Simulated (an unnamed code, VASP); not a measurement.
**Two plane-wave programs on K3SiF6**

```
K Si F
1.0
     0.00000    4.33823    4.33823
     4.33823    0.00000    4.33823
     4.33823    4.33823    0.00000
K Si F
3 1 6
Cartesian
  2.1691 2.1691 2.1691
  6.5074 6.5074 6.5074
  0.0000 0.0000 0.0000
  4.3382 4.3382 4.3382
  2.5179 4.3382 4.3382
  4.3382 2.5179 4.3382
  6.1586 4.3382 4.3382
  4.3382 6.1586 4.3382
  4.3382 4.3382 2.5179
  4.3382 4.3382 6.1586
```

Alike in both runs: task single point; functional r2SCAN; k mesh 4 × 4 × 4; occupations gaussian, width 0.0222 eV; no spin polarisation.

|  | VASP | unnamed code |
| --- | --- | --- |
| version | VASP 6.6.1 | unnamed code |
| potentials or method | VASP PAW PBE potentials, release 64 (K_sv, Si, F) | PAW plane waves |
| plane-wave cutoff (eV) | 520 | 500 |
| valence electrons in the cell | 73 | 73 |

```tsv
	VASP	unnamed code	unnamed code less VASP
gap on the k mesh at the Fermi level (eV)	none	none	-
pressure (GPa)	-0.9	-1.1	-0.19
rms of the force components (eV/Å)	0.433	0.490	+0.0568
```

VASP's potentials were made for PBE, not for r2SCAN. Atom by atom the forces differ by 0.057 eV/Å (rms over components). A gap of «none» marks a metal or a gap that the smearing closes.

How long it took:

- unnamed code: 30 s of wall time on 1 thread of an Intel Xeon 6975P-C (Granite Rapids), started by `dft run input.yaml --threads 1 --pin off --max-ram 2560MiB --backend cpu --events-out ev --progress --plain --runs-dir out`.

Each run was timed once on a host shared with other jobs, which can slow it. A time includes anything else that the run computed. The unnamed code was a development build.
